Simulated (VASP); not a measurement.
BAs: single point with PBE

The system is BAs.

```
B As
1.0
     0.00000    2.38850    2.38850
     2.38850    0.00000    2.38850
     2.38850    2.38850    0.00000
B As
1 1
Direct
  0.00000 0.00000 0.00000
  0.22471 0.27984 0.23741
```

| Property | Result |
| --- | --- |
| Program | VASP 6.6.1 |
| Task | single point |
| Functional | PBE |
| Potentials or basis | VASP PAW PBE potentials, release 64 (B, As) |
| Cutoff | 520 eV |
| k mesh | 12 × 12 × 12 |
| Occupations | gaussian, width 0.05 eV |
| Spin | no spin polarisation |

* Pressure: 4.1 GPa
* Largest force: 1.743 eV/Å
* Band gap on the k mesh: 0.41 eV (least direct gap 2.08 eV)

Forces in eV/Å, atoms in the order of the input:
```
B    0.746 -1.533  0.364
As  -0.746  1.533 -0.364
```

Stress tensor (GPa, compression positive):
```
 4.26 -1.09  4.18
-1.09  3.66 -2.05
 4.18 -2.05  4.41
```

Levels at points of the mesh, in eV from the valence-band top:
```csv
k point,band 2,band 3,band 4,band 5,band 6,band 7
"(0.00, 0.00, 0.00)",-1.40,-0.59,0.00,2.09,2.50,3.18
"(0.50, 0.00, 0.00)",-9.20,-2.90,-2.21,1.89,3.49,4.45
"(0.00, 0.50, 0.00)",-9.79,-2.67,-2.19,2.14,3.90,4.65
"(0.00, 0.00, 0.50)",-9.33,-2.96,-2.07,1.92,3.42,4.66
"(0.50, 0.50, 0.50)",-9.55,-2.89,-2.03,2.01,3.50,4.81
"(0.50, 0.50, 0.00)",-9.23,-4.73,-4.73,0.66,0.79,10.67
"(0.00, 0.50, 0.50)",-9.22,-4.82,-4.66,0.59,0.86,10.60
"(0.50, 0.00, 0.50)",-9.17,-4.96,-4.58,0.47,1.03,10.44
```

Run time: 4.2 min on 1 thread of Intel Xeon 8259CL, on a shared host, peak memory 0.4 GiB.

Caveat: the cell stands under pressure; forces of over 1 eV/Å act on the atoms, so gaps and moduli don't describe the material at rest. A k mesh can miss the band edges.
